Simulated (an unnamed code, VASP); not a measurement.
**Two plane-wave programs on Au**

```
CELL_PARAMETERS angstrom
-1.65727 1.73185 1.65727
1.65727 -1.73185 1.65727
1.65727 1.73185 -1.65727
ATOMIC_POSITIONS crystal
Au 0.00000 0.00000 0.00000
```

Change from the starting cell: strain +0.0450 x Voigt [0, 1, 0, 0, 0, 0], atoms carried along.

Alike in both runs: task single point; functional PBEsol; k mesh 20 × 20 × 20; occupations gaussian, width 0.15 eV; no spin polarisation.

|  | VASP | unnamed code |
| --- | --- | --- |
| version | VASP 6.6.1 | unnamed code |
| potentials or method | VASP PAW PBE potentials, release 64 (Au) | scalar-relativistic, plane waves, PAW |
| plane-wave cutoff (eV) | 520 | 420 |
| valence electrons in the cell | 11 | 19 |

|  | VASP | unnamed code | unnamed code less VASP |
| --- | --- | --- | --- |
| gap on the k mesh at the Fermi level (eV) | none | none | - |
| pressure (GPa) | -13.9 | -13.7 | +0.15 |
| traceless stress, the component that is largest in VASP (GPa) | 0.23 | 0.22 | -0.007 |

VASP's potentials were made for PBE, not for PBEsol. A gap of «none» marks a metal or a gap that the smearing closes. The functional is the same, so the differences come from potentials, cutoffs and numerics. VASP's potentials hold 11 valence electrons a cell and the unnamed code's 19, so a difference there can come from the potentials and not from the codes.

Neither program's run includes spin-orbit coupling.

Run times:

|  | VASP | unnamed code |
| --- | --- | --- |
| wall time | not given | 14 s |
| run on | 1 core | 1 thread |
| processor | Intel Xeon 6975P-C (Granite Rapids) | Intel Xeon at 2.5 GHz (Skylake/Cascade Lake) |
| launch command | `mpirun -np 1 vasp_std > vasp.out` | `dft run input.yaml --threads 1 --pin off --max-ram 2560MiB --backend cpu --events-out ev --progress --plain --runs-dir out` |

Each time is that of a single run on a host shared with other jobs, which can slow it. A time includes anything else that the run computed. The unnamed code was a development build.
